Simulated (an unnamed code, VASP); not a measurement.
## Two plane-wave programs on GaN

POSCAR

```
GaN
1.0
    0.0000000000      2.3164048720      2.2152027174
    2.3164048720      0.0000000000      2.2152027174
    2.3164048720      2.3164048720      0.0000000000
Ga N
1 1
Direct
    0.0000000000      0.0000000000      0.0000000000
    0.7500000000      0.7500000000      0.7500000000
```

INCAR.step1

```
SYSTEM = GaN
  PREC = Accurate
  ENCUT = 1460
  ISMEAR = 0
  SIGMA = 0.05
  LREAL = .FALSE.
  LASPH = .TRUE.
  NELM = 120
  NBANDS = 16
  GGA = PE
  ALGO = Normal
  EDIFF = 1E-5
  LWAVE = .TRUE.
  LCHARG = .FALSE.
  GGA_COMPAT = .FALSE.
```

INCAR.step2

```
SYSTEM = GaN
  PREC = Accurate
  ENCUT = 1460
  EDIFF = 1E-6
  ISMEAR = 0
  SIGMA = 0.05
  LREAL = .FALSE.
  LASPH = .TRUE.
  NELM = 120
  ALGO = Normal
  ISIF = 2
  LWAVE = .FALSE.
  LCHARG = .FALSE.
  METAGGA = R2SCAN
  LMIXTAU = .TRUE.
  NBANDS = 16
  ISTART = 1
  GGA_COMPAT = .FALSE.
```

The input KPOINTS:

```
regular mesh
0
G
  10 10 10
  0 0 0
```

Input for the unnamed code:

```yaml
crystal:
  lattice:
    - [0.0, 2.316404872, 2.2152027174]
    - [2.316404872, 0.0, 2.2152027174]
    - [2.316404872, 2.316404872, 0.0]
  atoms:
    - { symbol: Ga, position: [0.0, 0.0, 0.0] }
    - { symbol: "N", position: [0.75, 0.75, 0.75] }
basis:
  ecutwfc: 500
kpoints:
  mp_grid: { grid: [10, 10, 10] }
hamiltonian:
  xc: r2scan
scf:
  occupations: { method: gaussian, width: 0.05 }
output:
  forces: true
  stress: true
  eigenvalues: true
```

Change from the starting cell: strain +0.030 along x and y, -0.015 along z, atoms carried along.

Alike in both runs: task single point; functional r2SCAN; k mesh 10 × 10 × 10; occupations gaussian, width 0.05 eV; no spin polarisation.

```csv
,VASP,unnamed code
version,VASP 6.6.1,unnamed code
potentials or method,"VASP PAW PBE potentials, release 64 (Ga_d, N_h)","scalar-relativistic, plane waves, PAW"
plane-wave cutoff (eV),1460,500
valence electrons in the cell,18,18
```

|  | VASP | unnamed code | unnamed code less VASP |
| --- | --- | --- | --- |
| gap on the k mesh at the Fermi level (eV) | 1.73 | 1.74 | +0.007 |
| least direct gap on the mesh (eV) | 1.73 | 1.74 | +0.007 |
| pressure (GPa) | -7.0 | -8.0 | -0.99 |
| traceless stress, the component that is largest in VASP (GPa) | 3.58 | 3.64 | +0.063 |

VASP's potentials were made for PBE, not for r2SCAN.

Time and hardware:

|  | unnamed code | VASP |
| --- | --- | --- |
| wall time | 3.4 s | not given |
| run on | 2 threads | 1 core |
| processor | Intel Xeon Platinum 8375C (Ice Lake) | Intel Xeon Platinum 8375C (Ice Lake) |
| launch command | `dft run input.yaml --threads 2 --pin off --max-ram 5120MiB --backend cpu --events-out ev --progress --plain --runs-dir out` | `mpirun -np 1 vasp_std > vasp.out` |

Each run was timed once on a shared host, so it is rough. A run may also have computed things that aren't shown. The unnamed code was a development build.
